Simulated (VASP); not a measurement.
Write the native input for VASP 6.6.1 that does the following.

```yaml
Task: single point
Functional: HSE06
Potentials_or_basis: VASP PAW PBE potentials, release 64 (Zr_sv, Se, Te)
Cutoff: 520 eV
k_mesh: 6 × 6 × 1
Occupations: fermi-dirac, width 0.02 eV
Spin: no spin polarisation
Dipole_correction: yes
Grid_for_exact_exchange_PRECFOCK: Normal
Further_INCAR_settings: ALGO = Normal; EDIFF = 1e-07; NBANDS = 19
Share_of_exact_exchange: 0.25
Screening_parameter: 0.2079 1/Å
```

System: ZrTeSe, a slab with vacuum.

```
Zr Se Te
1.0
     3.91075    0.00000    0.00000
    -1.95538    3.38681    0.00000
     0.00000    0.00000   31.08631
Zr Se Te
1 1 1
Direct
  0.00000 0.00000 0.29358
  0.33333 0.66667 0.34039
  0.66667 0.33333 0.23458
```

The input as run:

POSCAR

```
ZrTeSe
1.0
    3.9107530907      0.0000000000      0.0000000000
   -1.9553765453      3.3868115245      0.0000000000
    0.0000000000      0.0000000000     31.0863133048
Zr Se Te
1 1 1
Direct
    0.0000000000      0.0000000000      0.2935835228
    0.3333333333      0.6666666667      0.3403880003
    0.6666666667      0.3333333333      0.2345779166
```

INCAR.step1

```
SYSTEM = ZrTeSe
PREC = Accurate
ENCUT = 520
EDIFF = 1E-5
ISMEAR = -1
SIGMA = 0.02
LREAL = .False.
LASPH = .True.
NELM = 80
ALGO = Normal
ISIF = 2
LWAVE = .True.
LCHARG = .False.
LDIPOL = .True.
IDIPOL = 3
DIPOL = 0.5 0.5 0.290
GGA = PE
NBANDS = 19
```

INCAR.step2

```
SYSTEM = ZrTeSe
PREC = Accurate
ENCUT = 520
EDIFF = 1E-7
ISMEAR = -1
SIGMA = 0.02
LREAL = .False.
LASPH = .True.
NELM = 80
ALGO = Normal
ISIF = 2
LWAVE = .False.
LCHARG = .False.
LDIPOL = .True.
IDIPOL = 3
DIPOL = 0.5 0.5 0.290
GGA = PE
LHFCALC = .True.
HFSCREEN = 0.2079
PRECFOCK = Normal
ISTART = 1
NBANDS = 19
```

KPOINTS

```
regular mesh
0
Gamma
  6 6 1
  0 0 0
```

Potentials or basis: VASP PAW PBE potentials, release 64 (Zr_sv, Se, Te).

Run with:

```bash
$ cat potpaw_PBE.64/Zr_sv/POTCAR potpaw_PBE.64/Se/POTCAR potpaw_PBE.64/Te/POTCAR > POTCAR
$ cp INCAR.step1 INCAR
$ mpirun -np 1 vasp_std > vasp.out
$ cp INCAR.step2 INCAR
$ mpirun -np 1 vasp_std > vasp.out
```

It gave:

```
Largest force          : 0.016 eV/Å
Band gap on the k mesh : 0.46 eV (least direct gap 1.04 eV)
```

Caveat: the PAW data sets were made with another functional, which shifts forces and pressure a little; spin-orbit coupling is left out, which moves the levels of the heavy elements.

Run time: 2 h on 1 thread of Oxide Virtual Turin-like Processor, with other jobs on the host, peak memory 0.72 GiB.
